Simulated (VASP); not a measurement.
# As (Cmce) in VASP: relaxation of cell and atoms with PBE

Aim: the relaxation of cell and atoms of As with PBE.

All numbers are computed with VASP 6.6.1; they aren't measurements. Logs are shortened: lines on timing, memory, paths and dates and some standing lists are left out, and cuts for length are marked.

## (1) The cell of the first run

It takes space group Cmce (No. 64, orthorhombic). Conventional cell: a = 3.736 Å, b = 10.830 Å, c = 4.299 Å, α = 90.00°, β = 90.00°, γ = 90.00°. As (site symmetry m) has 5 As at 2.49 to 3.22 Å within 3.3 Å.

## (2) Relaxation of cell and atoms, PBE

Input file INCAR:

```
SYSTEM = As
PREC = Accurate
ENCUT = 600
EDIFF = 1E-6
ISMEAR = 0
SIGMA = 0.1
LREAL = .FALSE.
LASPH = .TRUE.
NELM = 80
ALGO = Normal
ISIF = 3
LWAVE = .FALSE.
LCHARG = .FALSE.
GGA = PE
IBRION = 2
NSW = 70
EDIFFG = -0.005
```

Input file KPOINTS:

```
regular mesh
0
G
  12 12 10
  0 0 0
```

Input file POSCAR:

```
As
1.0
    1.8680572768     -5.4147564453      0.0000000000
    1.8680572768      5.4147564453      0.0000000000
    0.0000000000      0.0000000000      4.2989676045
As
4
Direct
    0.1126485188      0.8873514812      0.0555640984
    0.6126485188      0.3873514812      0.4444359016
    0.8873514812      0.1126485188      0.9444359016
    0.3873514812      0.6126485188      0.5555640984
```

Potentials or basis: VASP PAW PBE potentials, release 64 (As).

Run with:

```
> cat potpaw_PBE.64/As/POTCAR > POTCAR
> mpirun -np 1 vasp_std > vasp.out
```

OUTCAR:

```text
SYSTEM = As
   PREC = Accurate
   ENCUT = 600
   EDIFF = 1E-6
   ISMEAR = 0
   LREAL = .FALSE.
   LASPH = .TRUE.
   NELM = 80
   ISIF = 3
   GGA = PE
   IBRION = 2
   NSW = 70
   EDIFFG = -0.005

 ion  position               nearest neighbor table
   1  0.113  0.887  0.056-   3 2.49   2 2.51   2 2.51
   2  0.613  0.387  0.444-   4 2.49   1 2.51   1 2.51
   3  0.887  0.113  0.944-   1 2.49   4 2.51   4 2.51
   4  0.387  0.613  0.556-   2 2.49   3 2.51   3 2.51

  LATTYP: Found a base centered orthorhombic cell.
 ALAT       =     3.7361145536
 B/A-ratio  =     2.8986030100
 C/A-ratio  =     1.1506519789

  Lattice vectors:

 A1 = (   1.8680572768,  -5.4147564453,   0.0000000000)
 A2 = (   1.8680572768,   5.4147564453,   0.0000000000)
 A3 = (   0.0000000000,   0.0000000000,   4.2989676045)

Analysis of symmetry for initial positions (statically):
=====================================================================
 Subroutine PRICEL returns:
 Original cell was already a primitive cell.

 Routine SETGRP: Setting up the symmetry group for a
 base centered orthorhombic supercell.

 Subroutine GETGRP returns: Found  8 space group operations
 (whereof  4 operations were pure point group operations)
 out of a pool of  8 trial point group operations.

The static configuration has the point symmetry C_2h.
 The point group associated with its full space group is D_2h.

Analysis of symmetry for dynamics (positions and initial velocities):
=====================================================================
 Subroutine PRICEL returns:
 Original cell was already a primitive cell.

 Routine SETGRP: Setting up the symmetry group for a
 base centered orthorhombic supercell.

 Subroutine GETGRP returns: Found  8 space group operations
 (whereof  4 operations were pure point group operations)
 out of a pool of  8 trial point group operations.

The dynamic configuration has the point symmetry C_2h.
 The point group associated with its full space group is D_2h.

 Subroutine INISYM returns: Found  8 space group operations
 (whereof  4 operations are pure point group operations),
 and found     1 'primitive' translations

----------------------------------------------------------------------------------------

                                     Primitive cell

  volume of cell :      86.9688

  direct lattice vectors                    reciprocal lattice vectors
     1.868057277 -5.414756445  0.000000000     0.267657746 -0.092340257  0.000000000
     1.868057277  5.414756445  0.000000000     0.267657746  0.092340257  0.000000000
     0.000000000  0.000000000  4.298967604     0.000000000  0.000000000  0.232613988

  length of vectors
     5.727933777  5.727933777  4.298967604     0.283138468  0.283138468  0.232613988

  position of ions in fractional coordinates (direct lattice)
     0.112648519  0.887351481  0.055564098
     0.612648519  0.387351481  0.444435902
     0.887351481  0.112648519  0.944435902
     0.387351481  0.612648519  0.555564098

  ion indices of the primitive-cell ions
   primitive index   ion index
                 1           1
                 2           2
                 3           3
                 4           4

----------------------------------------------------------------------------------------

 KPOINTS: regular mesh

Automatic generation of k-mesh.
 Grid dimensions read from file:
 generate k-points for:   12   12   10

 Generating k-lattice:

  Cartesian coordinates                     Fractional coordinates (reciprocal lattice)
     0.022304812 -0.007695021  0.000000000     0.083333333 -0.000000000  0.000000000
     0.022304812  0.007695021  0.000000000    -0.000000000  0.083333333  0.000000000
     0.000000000  0.000000000  0.023261399     0.000000000  0.000000000  0.100000000

  Length of vectors
     0.023594872  0.023594872  0.023261399

  Shift w.r.t. Gamma in fractional coordinates (k-lattice)
     0.000000000  0.000000000  0.000000000

 Subroutine IBZKPT returns following result:
 ===========================================

 Found    258 irreducible k-points:

 Following reciprocal coordinates:
            Coordinates               Weight
  0.000000  0.000000  0.000000      1.000000
  0.083333  0.000000  0.000000      4.000000
  0.166667 -0.000000  0.000000      4.000000
  0.250000 -0.000000  0.000000      4.000000
  0.333333 -0.000000  0.000000      4.000000
  0.416667  0.000000  0.000000      4.000000
[... 16 lines left out ...]
  0.500000  0.166667  0.000000      4.000000
 -0.416667  0.166667  0.000000      4.000000
 [... further k-points ...]
   k-points           NKPTS =    258   k-points in BZ     NKDIM =    258   number of bands    NBANDS=     14
   number of dos      NEDOS =    301   number of ions     NIONS =      4
   total plane-waves  NPLWV =  82944
   dimension x,y,z NGX =    48 NGY =   48 NGZ =   36
   dimension x,y,z NGXF=    96 NGYF=   96 NGZF=   72
   ions per type =               4
   NGX,Y,Z   is equivalent  to a cutoff of  13.93, 13.93, 13.92 a.u.
   NGXF,Y,Z  is equivalent  to a cutoff of  27.86, 27.86, 27.84 a.u.
 SYSTEM =  As
   PREC   = accura    normal or accurate (medium, high low for compatibility)
   ISTART =      0    job   : 0-new  1-cont  2-samecut
   ICHARG =      2    charge: 1-file 2-atom 10-const
   ISPIN  =      1    spin polarized calculation?
   LNONCOLLINEAR =      F non collinear calculations
   LSORBIT =      F    spin-orbit coupling
   LASPH  =      T    aspherical Exc in radial PAW
   ENCUT  =  600.0 eV  44.10 Ry    6.64 a.u.  11.44 11.44  8.59*2*pi/ulx,y,z
   NELM   =     80;   NELMIN=  2; NELMDL= -5     # of ELM steps
   EDIFF  = 0.1E-05   stopping-criterion for ELM
   LREAL  =      F    real-space projection
   EDIFFG = -.5E-02   stopping-criterion for IOM
   NSW    =     70    number of steps for IOM
   IBRION =      2    ionic relax: 0-MD 1-quasi-New 2-CG
   NFREE  =      1    steps in history (QN), initial steepest desc. (CG)
   ISIF   =      3    stress and relaxation
   ISYM   =      2    0-nonsym 1-usesym 2-fastsym
   POTIM  = 0.5000    time-step for ionic-motion
   TEBEG  =    0.0;   TEEND  =   0.0 temperature during run
   PSTRESS=    0.0 pullay stress
   NELECT =      20.0000    total number of electrons
   NUPDOWN=      -1.0000    fix difference up-down
   EMIN   =  10.00;   EMAX   =-10.00  energy-range for DOS
   EFERMI =   0.00;   METHOD = LEGACY
   ISMEAR =     0;   SIGMA  =   0.10  broadening in eV -4-tet -1-fermi 0-gaus
   EFERMI_NEDOS =   21; number of points for ismear=-14 and -15
   IALGO  =     38    algorithm
   IMIX   =      4    mixing-type and parameters
     AMIX     =   0.40;   BMIX     =  1.00
     AMIX_MAG =   1.60;   BMIX_MAG =  1.00
  volume/ion in A,a.u.               =      21.74       146.72
  Fermi-wavevector in a.u.,A,eV,Ry     =   1.002991  1.895378 13.687340  1.005991
  Thomas-Fermi vector in A             =   2.135514
   LORBIT       =      0    0 simple, 1 ext, 2 COOP (PROOUT), +10 PAW based schemes
   GGA     = PE    functional components
   LHFCALC =     F    Hartree Fock is set to
   AEXX    =    0.0000 exact exchange contribution
   IVDW    =     0    specifies the selected vdW correction
   LEPSILON=     F    determine dielectric tensor
   LRPA    =     F    only Hartree local field effects (RPA)
 conjugate gradient relaxation of ions
 non-spin polarized calculation
 Gauss-broadening in eV      SIGMA  =   0.10
  energy-cutoff  :      600.00
  volume of cell :       86.97
 maximum number of plane-waves:      2951
 NGX is ok and might be reduce to    48

--------------------------------------- Ionic step        1  -------------------------------------------

 number of electron      20.0000001 magnetization

 Free energy of the ion-electron system (eV)
  ---------------------------------------------------
  ext. energy  EPLUGINS =         0.00000000
  ---------------------------------------------------
  free energy    TOTEN  =       -18.51509393 eV

  energy without entropy =      -18.51388259  energy(sigma->0) =      -18.51448826

 E-fermi :   5.0744     XC(G=0):  -9.9298

 val. band max:        5.0715040205   @ k =   0.5000   0.5000   0.1000
 cond. band min:       5.0858739084   @ k =   0.5000   0.4167   0.1000
 fundamental gap:      0.0143698879
 Fermi energy:         5.0743879092

 k-point     1 :       0.0000    0.0000    0.0000
  band No.  band energies     occupation
      1      -9.7359      2.00000
      2      -6.7944      2.00000
      3      -4.0869      2.00000
      4      -1.1093      2.00000
      5      -0.8324      2.00000
      6       0.8354      2.00000
      7       1.7586      2.00000
      8       2.8114      2.00000
      9       3.0569      2.00000
     10       4.1813      2.00000
     11       7.0388      0.00000
     12       7.4578      0.00000
     13       7.5409      0.00000
     14       8.6704      0.00000
[... 498 lines left out ...]
  FREE ENERGIE OF THE ION-ELECTRON SYSTEM (eV)
  ---------------------------------------------------
  free  energy   TOTEN  =       -18.5542679885 eV

  energy  without entropy=      -18.5531095227  energy(sigma->0) =      -18.55368876

[... ionic steps 4 to 17 ...]

--------------------------------------- Ionic step       18  -------------------------------------------

 number of electron      19.9999998 magnetization

------------------------ aborting loop because EDIFF is reached ----------------------------------------

  FORCE on cell =-STRESS in cart. coord.  units (eV):
  Direction    XX          YY          ZZ          XY          YZ          ZX
  --------------------------------------------------------------------------------------
  -------------------------------------------------------------------------------------
  Total       -0.0019306      0.0081687      0.0221934      0.0000000      0.0000000      0.0000000
  in kB       -0.0311671      0.1318727      0.3582833      0.0000000      0.0000000      0.0000000
  external PRESSURE =       0.1529963 kB  Pullay stress =       0.0000000 kB
[... 61 lines left out ...]
  energy  without entropy=      -18.6121786160  energy(sigma->0) =      -18.61232672

--------------------------------------- Ionic step       20  -------------------------------------------

 number of electron      19.9999998 magnetization

 Free energy of the ion-electron system (eV)
  ---------------------------------------------------
  ext. energy  EPLUGINS =         0.00000000
  ---------------------------------------------------
  free energy    TOTEN  =       -18.61248050 eV

  energy without entropy =      -18.61218263  energy(sigma->0) =      -18.61233156

 E-fermi :   3.9227     XC(G=0):  -9.2521

 val. band max:        3.9205103021   @ k =   0.5000   0.5000   0.0000
 cond. band min:       4.0007851130   @ k =   0.5000   0.4167   0.0000
 fundamental gap:      0.0802748109
 Fermi energy:         3.9226535046

 k-point     1 :       0.0000    0.0000    0.0000
  band No.  band energies     occupation
      1     -10.4371      2.00000
      2      -8.0276      2.00000
      3      -5.5855      2.00000
      4      -2.4055      2.00000
      5      -1.6180      2.00000
      6       0.0272      2.00000
      7       0.9636      2.00000
      8       1.8442      2.00000
      9       2.1800      2.00000
     10       2.9495      2.00000
     11       5.5123      0.00000
     12       5.7245      0.00000
     13       6.1336      0.00000
     14       6.9393      0.00000
[... 422 lines left out ...]
  FREE ENERGIE OF THE ION-ELECTRON SYSTEM (eV)
  ---------------------------------------------------
  free  energy   TOTEN  =       -18.6124804977 eV

  energy  without entropy=      -18.6121826251  energy(sigma->0) =      -18.61233156

 reached required accuracy - stopping structural energy minimisation
```

Run time: 50 min. Hardware: 1 thread of Intel Xeon 8259CL, shared host; peak memory 0.54 GiB.

What came out:

```yaml
Free_energy: -18.6125 eV
Relaxed_volume: 24.82 Å³/atom
Relaxed_cell: a = 6.011 Å, b = 6.011 Å, c = 4.685 Å, α = 90.00°, β = 90.00°, γ = 144.09°
Space_group_after_relaxing_to_0.1_Å: Cmce (No. 64)
Energy_gained_by_relaxing: 24.3 meV/atom
Ionic_steps: 20
Pressure_after_relaxing: 0.0 GPa
```

Step by step:
| step | energy change (eV) | largest force (eV/Å) | pressure (GPa) | volume (Å³) |
| --- | --- | --- | --- | --- |
| 1 | 0.0000 | 0.0558 | 3.38 | 86.97 |
| 2 | -0.0295 | 0.4441 | -1.37 | 92.86 |
| 3 | -0.0392 | 0.2846 | 0.09 | 90.82 |
| 4 | -0.0526 | 0.2095 | 0.08 | 91.71 |
| 5 | -0.0728 | 0.0179 | 0.19 | 94.41 |
| 6 | -0.0733 | 0.0609 | 0.22 | 94.94 |
| 7 | -0.0844 | 0.0674 | -0.13 | 96.43 |
| 8 | -0.0895 | 0.1591 | -0.55 | 98.59 |
| 9 | -0.0955 | 0.0716 | -0.19 | 98.97 |
| 10 | -0.0964 | 0.0327 | 0.00 | 99.16 |
| 11 | -0.0964 | 0.0310 | 0.01 | 99.17 |
| 12 | -0.0969 | 0.0210 | 0.01 | 99.17 |
| 13 | -0.0970 | 0.0276 | 0.02 | 99.16 |
| 14 | -0.0971 | 0.0152 | 0.01 | 99.20 |
| 15 | -0.0971 | 0.0046 | 0.00 | 99.24 |
| 16 | -0.0972 | 0.0035 | -0.01 | 99.26 |
| 17 | -0.0973 | 0.0089 | -0.04 | 99.32 |
| 18 | -0.0974 | 0.0052 | 0.02 | 99.24 |
| 19 | -0.0974 | 0.0055 | 0.01 | 99.24 |
| 20 | -0.0974 | 0.0017 | -0.01 | 99.26 |

Final structure:
```
As
1.0
     1.85277   -5.71820    0.00000
     1.85277    5.71820    0.00000
     0.00000    0.00000    4.68453
As
4
Direct
  0.10594 0.89406 0.06873
  0.60594 0.39406 0.43127
  0.89406 0.10594 0.93127
  0.39406 0.60594 0.56873
```

Levels at points of the mesh, in eV from the Fermi level:
```csv
k point,band 8,band 9,band 10,band 11,band 12,band 13
"(0.00, 0.00, 0.00)",-2.08,-1.74,-0.97,1.59,1.80,2.21
"(0.50, 0.00, 0.00)",-2.55,-2.26,-2.26,0.91,0.91,1.28
"(0.50, 0.50, 0.00)",-1.41,-1.36,-0.06,0.00,1.80,2.04
"(0.00, 0.00, 0.50)",-2.08,-0.82,-0.82,0.90,0.90,2.34
"(0.50, 0.00, 0.50)",-4.31,-1.69,-1.69,2.00,2.00,4.05
"(0.50, 0.50, 0.50)",-2.08,-1.23,-1.23,1.35,1.35,1.79
```

PBE usually gives volumes a little too large and moduli too small. Zero-point motion and thermal expansion aren't in these numbers.
